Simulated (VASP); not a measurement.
# NaCl (Fm-3m) in VASP: further runs

Runs on NaCl. Level: PBEsol. Tasks: single point, relaxation of cell and atoms.

All numbers are computed with VASP 6.6.1; they aren't measurements. Logs are shortened: lines on timing, memory, paths and dates and some standing lists are left out, and cuts for length are marked.

## (1) The cell of the first run

Symmetry: Fm-3m, No. 225, cubic system. The conventional cell has a = 5.602 Å, b = 5.602 Å, c = 5.602 Å, α = 90.00°, β = 90.00°, γ = 90.00°. Na (site symmetry m-3m) has 6 Cl at 2.80 Å within 3.7 Å. Within 3.7 Å of Cl (site symmetry m-3m) lie 6 Na at 2.80 Å.

## (2) Single point, PBEsol

The input, INCAR:

```
SYSTEM = NaCl
ALGO = Normal
EDIFF = 1E-6
ENCUT = 500
GGA = PS
GGA_COMPAT = .FALSE.
ISIF = 2
ISMEAR = -1
LASPH = .TRUE.
LCHARG = .FALSE.
LREAL = .FALSE.
LWAVE = .FALSE.
NBANDS = 14
NELM = 120
PREC = Accurate
SIGMA = 0.08
```

The input, KPOINTS:

```
k-points
0
G
  12 12 12
  0 0 0
```

The input, POSCAR:

```
NaCl
1.0
    0.0000000000      2.8009561688      2.8009561688
    2.8009561688      0.0000000000      2.8009561688
    2.8009561688      2.8009561688      0.0000000000
Na Cl
1 1
Direct
    0.0000000000      0.0000000000      0.0000000000
    0.5000000000      0.5000000000      0.5000000000
```

Potentials or basis: VASP PAW PBE potentials, release 64 (Na_pv, Cl).

The run is started by

```console
cat potpaw_PBE.64/Na_pv/POTCAR potpaw_PBE.64/Cl/POTCAR > POTCAR
mpirun -np 1 vasp_std > vasp.out
```

OUTCAR:

```text
SYSTEM = NaCl
   EDIFF = 1E-6
   ENCUT = 500
   GGA = PS
   ISIF = 2
   ISMEAR = -1
   LASPH = .TRUE.
   LREAL = .FALSE.
   NELM = 120
   PREC = Accurate

 ion  position               nearest neighbor table
   1  0.000  0.000  0.000-
   2  0.500  0.500  0.500-

  LATTYP: Found a face centered cubic cell.
 ALAT       =     5.6019123376

  Lattice vectors:

 A1 = (   0.0000000000,   2.8009561688,   2.8009561688)
 A2 = (   2.8009561688,   0.0000000000,   2.8009561688)
 A3 = (   2.8009561688,   2.8009561688,   0.0000000000)

Analysis of symmetry for initial positions (statically):
=====================================================================
 Subroutine PRICEL returns:
 Original cell was already a primitive cell.

 Routine SETGRP: Setting up the symmetry group for a
 face centered cubic supercell.

 Subroutine GETGRP returns: Found 48 space group operations
 (whereof 48 operations were pure point group operations)
 out of a pool of 48 trial point group operations.

The static configuration has the point symmetry O_h .

Analysis of symmetry for dynamics (positions and initial velocities):
=====================================================================
 Subroutine PRICEL returns:
 Original cell was already a primitive cell.

 Routine SETGRP: Setting up the symmetry group for a
 face centered cubic supercell.

 Subroutine GETGRP returns: Found 48 space group operations
 (whereof 48 operations were pure point group operations)
 out of a pool of 48 trial point group operations.

The dynamic configuration has the point symmetry O_h .

 Subroutine INISYM returns: Found 48 space group operations
 (whereof 48 operations are pure point group operations),
 and found     1 'primitive' translations

----------------------------------------------------------------------------------------

                                     Primitive cell

  volume of cell :      43.9490

  direct lattice vectors                    reciprocal lattice vectors
     0.000000000  2.800956169  2.800956169    -0.178510469  0.178510469  0.178510469
     2.800956169  0.000000000  2.800956169     0.178510469 -0.178510469  0.178510469
     2.800956169  2.800956169  0.000000000     0.178510469  0.178510469 -0.178510469

  length of vectors
     3.961150202  3.961150202  3.961150202     0.309189202  0.309189202  0.309189202

  position of ions in fractional coordinates (direct lattice)
     0.000000000  0.000000000  0.000000000
     0.500000000  0.500000000  0.500000000

  ion indices of the primitive-cell ions
   primitive index   ion index
                 1           1
[... 79 lines left out ...]
   ISIF   =      2    stress and relaxation
   ISYM   =      2    0-nonsym 1-usesym 2-fastsym
   POTIM  = 0.5000    time-step for ionic-motion
   TEBEG  =    0.0;   TEEND  =   0.0 temperature during run
   PSTRESS=    0.0 pullay stress
   NELECT =      14.0000    total number of electrons
   NUPDOWN=      -1.0000    fix difference up-down
   EMIN   =  10.00;   EMAX   =-10.00  energy-range for DOS
   EFERMI =   0.00;   METHOD = LEGACY
   ISMEAR =    -1;   SIGMA  =   0.08  broadening in eV -4-tet -1-fermi 0-gaus
   EFERMI_NEDOS =   21; number of points for ismear=-14 and -15
   IALGO  =     38    algorithm
   IMIX   =      4    mixing-type and parameters
     AMIX     =   0.40;   BMIX     =  1.00
     AMIX_MAG =   1.60;   BMIX_MAG =  1.00
  volume/ion in A,a.u.               =      21.97       148.29
  Fermi-wavevector in a.u.,A,eV,Ry     =   1.118067  2.112840 17.008290  1.250074
  Thomas-Fermi vector in A             =   2.254695
   LORBIT       =      0    0 simple, 1 ext, 2 COOP (PROOUT), +10 PAW based schemes
   GGA     = PS    functional components
   LHFCALC =     F    Hartree Fock is set to
   AEXX    =    0.0000 exact exchange contribution
   IVDW    =     0    specifies the selected vdW correction
   LEPSILON=     F    determine dielectric tensor
   LRPA    =     F    only Hartree local field effects (RPA)
 non-spin polarized calculation
  energy-cutoff  :      500.00
  volume of cell :       43.95
 maximum number of plane-waves:      1139
 NGX is ok and might be reduce to    30

 number of electron      14.0000004 magnetization

 Free energy of the ion-electron system (eV)
  ---------------------------------------------------
  ext. energy  EPLUGINS =         0.00000000
  ---------------------------------------------------
  free energy    TOTEN  =        -6.99821909 eV

  energy without entropy =       -6.99821909  energy(sigma->0) =       -6.99821909

 E-fermi :   1.1006     XC(G=0):  -8.4235

 val. band max:       -0.6663610737   @ k =   0.0000   0.0000   0.0000
 cond. band min:       4.3400776313   @ k =   0.0000   0.0000   0.0000
 fundamental gap:      5.0064387050
 Fermi energy:         1.1005740918

 k-point     1 :       0.0000    0.0000    0.0000
  band No.  band energies     occupation
      1     -21.2803      2.00000
      2     -21.2803      2.00000
      3     -21.2803      2.00000
      4     -13.3581      2.00000
      5      -0.6664      2.00000
      6      -0.6664      2.00000
      7      -0.6664      2.00000
      8       4.3401      0.00000
      9      10.3502      0.00000
     10      10.3502      0.00000
     11      10.3502      0.00000
     12      12.5979      0.00000
     13      12.5979      0.00000
     14      14.0044      0.00000
[... 377 lines left out ...]
      1     -21.3097      2.00000
      2     -21.2875      2.00000
      3     -21.2837      2.00000
      4     -12.9708      2.00000
      5      -2.5144      2.00000
      6      -1.3271      2.00000
      7      -1.0098      2.00000
      8       7.1364      0.00000
      9       9.2523      0.00000
     10       9.7182      0.00000
     11      10.7504      0.00000
     12      14.3683      0.00000
     13      14.3965      0.00000
     14      15.8993      0.00000

 [... further k-points ...]
[... 5 lines left out ...]
  --------------------------------------------------------------------------------------
  -------------------------------------------------------------------------------------
  Total       -0.0001789     -0.0001789     -0.0001789      0.0000000      0.0000000      0.0000000
  in kB       -0.0065212     -0.0065212     -0.0065212      0.0000000      0.0000000      0.0000000
  external PRESSURE =      -0.0065212 kB  Pullay stress =       0.0000000 kB

 VOLUME and BASIS-vectors are now :
 -----------------------------------------------------------------------------
  energy-cutoff  :      500.00
  volume of cell :       43.95
      direct lattice vectors                 reciprocal lattice vectors
     0.000000000  2.800956169  2.800956169    -0.178510469  0.178510469  0.178510469
     2.800956169  0.000000000  2.800956169     0.178510469 -0.178510469  0.178510469
     2.800956169  2.800956169  0.000000000     0.178510469  0.178510469 -0.178510469

 POSITION                                       TOTAL-FORCE (eV/Angst)
 -----------------------------------------------------------------------------------
      0.00000      0.00000      0.00000        -0.000000     -0.000000     -0.000000
      2.80096      2.80096      2.80096         0.000000      0.000000      0.000000
 -----------------------------------------------------------------------------------
    total drift:                               -0.000000      0.000000      0.000000

  FREE ENERGIE OF THE ION-ELECTRON SYSTEM (eV)
  ---------------------------------------------------
  free  energy   TOTEN  =        -6.9982190945 eV

  energy  without entropy=       -6.9982190945  energy(sigma->0) =       -6.99821909
```

OSZICAR:

```text
N       E                     dE             d eps       ncg     rms          rms(c)
DAV:   1     0.987406657394E+02    0.98741E+02   -0.69480E+03  2048   0.986E+02
DAV:   2     0.753255987711E+00   -0.97987E+02   -0.89805E+02  2250   0.267E+02
DAV:   3    -0.703454199229E+01   -0.77878E+01   -0.77482E+01  2592   0.709E+01
DAV:   4    -0.715715183811E+01   -0.12261E+00   -0.12257E+00  2430   0.963E+00
DAV:   5    -0.715989907446E+01   -0.27472E-02   -0.27469E-02  2612   0.145E+00    0.192E+00
DAV:   6    -0.700538344625E+01    0.15452E+00   -0.24848E-01  2554   0.350E+00    0.137E+00
DAV:   7    -0.699485458529E+01    0.10529E-01   -0.61705E-02  2722   0.163E+00    0.931E-01
DAV:   8    -0.699830370552E+01   -0.34491E-02   -0.75935E-03  2286   0.795E-01    0.288E-01
DAV:   9    -0.699819417483E+01    0.10953E-03   -0.20088E-04  2574   0.108E-01    0.175E-01
DAV:  10    -0.699822860363E+01   -0.34429E-04   -0.27387E-04  2382   0.106E-01    0.555E-02
DAV:  11    -0.699821980000E+01    0.88036E-05   -0.17521E-05  2646   0.322E-02    0.180E-02
DAV:  12    -0.699821909454E+01    0.70546E-06   -0.29819E-06  2364   0.113E-02
   1 F= -.69982191E+01 E0= -.69982191E+01  d E =-.687123E-10
```

stdout:

```text
POSCAR found type information on POSCAR NaCl
 POSCAR found :  2 types and       2 ions
 scaLAPACK will be used
 -----------------------------------------------------------------------------
|                                                                             |
|                                                                             |
|     You enforced a specific xc type in the INCAR file but a different       |
|     I HOPE YOU KNOW WHAT YOU ARE DOING!                                     |
|                                                                             |
 -----------------------------------------------------------------------------

 LDA part: xc-table for (Slater+PW92), standard interpolation
 POSCAR, INCAR and KPOINTS ok, starting setup
 FFT: planning ... GRIDC
 FFT: planning ... GRID_SOFT
 FFT: planning ... GRID
 WAVECAR not read
 entering main loop
```

Run time: 40 s. Hardware: 1 thread of Intel Xeon 8481C, shared host; peak memory 0.18 GiB.

Results:

```yaml
Free_energy: -6.9982 eV
Pressure: 0.0 GPa
Band_gap_on_the_k_mesh: 5.01 eV
```

Caveat: the PAW data sets were made with another functional, which shifts forces and pressure a little.

## (3) Relaxation of cell and atoms, PBEsol

This run uses another cell than the first one, of 22.19 Å³/atom.

The input, INCAR:

```
SYSTEM = NaCl
PREC = Accurate
ENCUT = 500
EDIFF = 1E-7
ISMEAR = -1
SIGMA = 0.08
LREAL = .FALSE.
LASPH = .TRUE.
NELM = 120
ALGO = Normal
ISIF = 3
LWAVE = .FALSE.
LCHARG = .FALSE.
GGA = PS
IBRION = 2
NSW = 100
EDIFFG = -0.002
GGA_COMPAT = .FALSE.
NELMIN = 4
```

The input, KPOINTS:

```
regular mesh
0
G
  12 12 12
  0 0 0
```

The input, POSCAR:

```
NaCl
1.0
    0.0000000000      2.8100000000      2.8100000000
    2.8100000000      0.0000000000      2.8100000000
    2.8100000000      2.8100000000      0.0000000000
Na Cl
1 1
Direct
    0.0000000000      0.0000000000      0.0000000000
    0.5000000000      0.5000000000      0.5000000000
```

Potentials or basis: VASP PAW PBE potentials, release 64 (Na_pv, Cl).

The run is started by

```console
cat potpaw_PBE.64/Na_pv/POTCAR potpaw_PBE.64/Cl/POTCAR > POTCAR
mpirun -np 1 vasp_std > vasp.out
```

It took 2 min on 1 thread of Intel Xeon 8481C, shared host; peak memory 0.18 GiB.

Results (log left out):

* Free energy: -6.9984 eV
* Relaxed volume: 21.98 Å³/atom
* Relaxed cell: a = 3.961 Å, b = 3.961 Å, c = 3.961 Å, α = 60.00°, β = 60.00°, γ = 60.00°
* Space group after relaxing (to 0.1 Å): Fm-3m (No. 225)
* Energy gained by relaxing: 0.2 meV/atom
* Ionic steps: 4
* Pressure after relaxing: 0.0 GPa
* Band gap on the k mesh: 5.01 eV

The path:
```tsv
step	energy change (eV)	largest force (eV/Å)	pressure (GPa)	volume (Å³)
1	0.0000	0.0000	-0.25	44.38
2	-0.0003	0.0000	-0.12	44.15
3	-0.0003	0.0000	-0.03	44.01
4	-0.0003	0.0000	0.00	43.96
```

Final structure:
```yaml
crystal:
  lattice:
    - [0.00000, 2.80108, 2.80108]
    - [2.80108, 0.00000, 2.80108]
    - [2.80108, 2.80108, 0.00000]
  atoms:
    - { symbol: Na, position: [0.00000, 0.00000, 0.00000] }
    - { symbol: Cl, position: [0.50000, 0.50000, 0.50000] }
```

Levels at points of the mesh, in eV from the valence-band top:
```tsv
k point	band 3	band 4	band 5	band 6	band 7	band 8	band 9	band 10	band 11
(0.00, 0.00, 0.00)	-20.61	-12.69	0.00	0.00	0.00	5.01	11.02	11.02	11.02
(0.50, 0.00, 0.00)	-20.62	-12.32	-2.03	-0.28	-0.28	7.11	10.66	10.91	10.91
(0.50, 0.50, 0.00)	-20.62	-12.27	-1.76	-0.63	-0.63	7.49	7.87	11.27	14.80
```

Caveat: the PAW data sets were made with another functional, which shifts forces and pressure a little. A k mesh can miss the band edges.
